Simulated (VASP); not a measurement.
Here is a VASP 6.6.1 calculation.

INCAR

```
PREC = Accurate ; ENCUT = 520
EDIFF = 1E-7 ; ISMEAR = 0
SIGMA = 0.05 ; LREAL = F
LASPH = T ; NELM = 100
ALGO = Normal ; ISIF = 2
LWAVE = F ; LCHARG = T
GGA = PE ; IVDW = 12
LELF = T ; LVHAR = T
NBANDS = 21
```

Contents of KPOINTS:

```
Automatic mesh
0
Gamma
  8 8 8
```

The input POSCAR:

```
PbF2
1.0
    0.0000000000      3.0589455000      2.8807545000
    3.0589455000      0.0000000000      2.8807545000
    3.0589455000      3.0589455000      0.0000000000
Pb F
1 2
Direct
    0.0000000000      0.0000000000      0.0000000000
    0.2500000000      0.2500000000      0.2500000000
    0.7500000000      0.7500000000      0.7500000000
```

Potentials or basis: VASP PAW PBE potentials, release 64 (Pb_d, F).

The run is started by

```bash
$ cat potpaw_PBE.64/Pb_d/POTCAR potpaw_PBE.64/F/POTCAR > POTCAR
$ mpirun -np 1 vasp_std > vasp.out
```

Estimate the band gap on the k mesh.

4.21 eV (least direct gap 4.49 eV).

Predict the dispersion energy per atom.

-0.148 eV.

What does it give for the pressure?

-1.5 GPa.

Stress tensor (GPa, compression positive):
```
-2.51  0.00  0.00
 0.00 -2.51  0.00
 0.00  0.00  0.67
```

Caveat: the cell differs from its parent crystal (strain +0.030 along x and y, -0.030 along z); spin-orbit coupling is left out, which moves the levels of the heavy elements. A k mesh can miss the band edges.

The PBE+D3(BJ) single point behind this (3 atoms in its input) took 23 s of wall time on one MPI rank of Intel Xeon 6975P-C (Granite Rapids). The host was shared with other jobs, which can slow a run.
